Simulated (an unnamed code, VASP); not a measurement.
One calculation of Ge, two programs

File POSCAR:

```
Ge
1.0
    3.9900000000      0.0000000000      0.0000000000
   -1.9950000000      3.4554413611      0.0000000000
    0.0000000000      0.0000000000      6.5800000000
Ge
4
Direct
    0.3333333333      0.6666666667      0.0000000000
    0.6666666667      0.3333333333      0.5000000000
    0.3333333333      0.6666666667      0.3740000000
    0.6666666667      0.3333333333      0.8740000000
```

Contents of INCAR.step1:

```
SYSTEM = Ge
PREC = Accurate
ENCUT = 550
ISMEAR = 0
SIGMA = 0.1
LREAL = .FALSE.
LASPH = .TRUE.
NELM = 120
NBANDS = 36
GGA = PE
ALGO = Normal
EDIFF = 1E-5
LWAVE = .TRUE.
LCHARG = .FALSE.
GGA_COMPAT = .FALSE.
```

The input INCAR.step2:

```
SYSTEM = Ge
PREC = Accurate
ENCUT = 550
EDIFF = 1E-6
ISMEAR = 0
SIGMA = 0.1
LREAL = .FALSE.
LASPH = .TRUE.
NELM = 120
ALGO = Normal
ISIF = 2
LWAVE = .FALSE.
LCHARG = .FALSE.
METAGGA = R2SCAN
LMIXTAU = .TRUE.
NBANDS = 36
ISTART = 1
GGA_COMPAT = .FALSE.
```

KPOINTS

```
Automatic mesh
0
G
  6 6 4
  0 0 0
```

Input for the unnamed code:

```yaml
crystal:
  lattice:
    - [3.99, 0.0, 0.0]
    - [-1.995, 3.4554413611, 0.0]
    - [0.0, 0.0, 6.58]
  atoms:
    - { symbol: Ge, position: [0.3333333333, 0.6666666667, 0.0] }
    - { symbol: Ge, position: [0.6666666667, 0.3333333333, 0.5] }
    - { symbol: Ge, position: [0.3333333333, 0.6666666667, 0.374] }
    - { symbol: Ge, position: [0.6666666667, 0.3333333333, 0.874] }
basis:
  ecutwfc: 500
kpoints:
  mp_grid: { grid: [6, 6, 4] }
hamiltonian:
  xc: r2scan
  pseudopotentials: { kind: paw, paw: { folder: soft_1 } }
scf:
  occupations: { method: gaussian, width: 0.1 }
output:
  forces: true
  stress: true
  eigenvalues: true
```

Alike in both runs: task single point; functional r2SCAN; k mesh 6 × 6 × 4; occupations gaussian, width 0.1 eV; no spin polarisation.

```csv
,VASP,unnamed code
version,VASP 6.6.1,unnamed code
potentials or method,"VASP PAW PBE potentials, release 64 (Ge_d)","scalar-relativistic, plane waves, PAW"
plane-wave cutoff (eV),550,500
valence electrons in the cell,56,56
```

```tsv
	VASP	unnamed code	unnamed code less VASP
gap on the k mesh at the Fermi level (eV)	0.07	0.09	+0.022
least direct gap on the mesh (eV)	0.07	0.09	+0.022
pressure (GPa)	0.5	0.4	-0.14
rms of the force components (eV/Å)	0.012	0.013	+0.0010
```

VASP's potentials were made for PBE, not for r2SCAN. Atom by atom the forces differ by 0.001 eV/Å (rms over components).

How long it took:

|  | unnamed code | VASP |
| --- | --- | --- |
| wall time | 4 s | not given |
| run on | 2 threads | 1 core |
| processor | Intel Xeon Platinum 8559C (Emerald Rapids) | virtual AMD Turin |
| launch command | `dft run input.yaml --threads 2 --pin off --max-ram 5120MiB --backend cpu --events-out ev --progress --plain --runs-dir out` | `mpirun -np 1 vasp_std > vasp.out` |

Each run was timed once on a host shared with other jobs, which can slow it. A time includes anything else that the run computed. The unnamed code was a development build. These times show the scale of the cost.
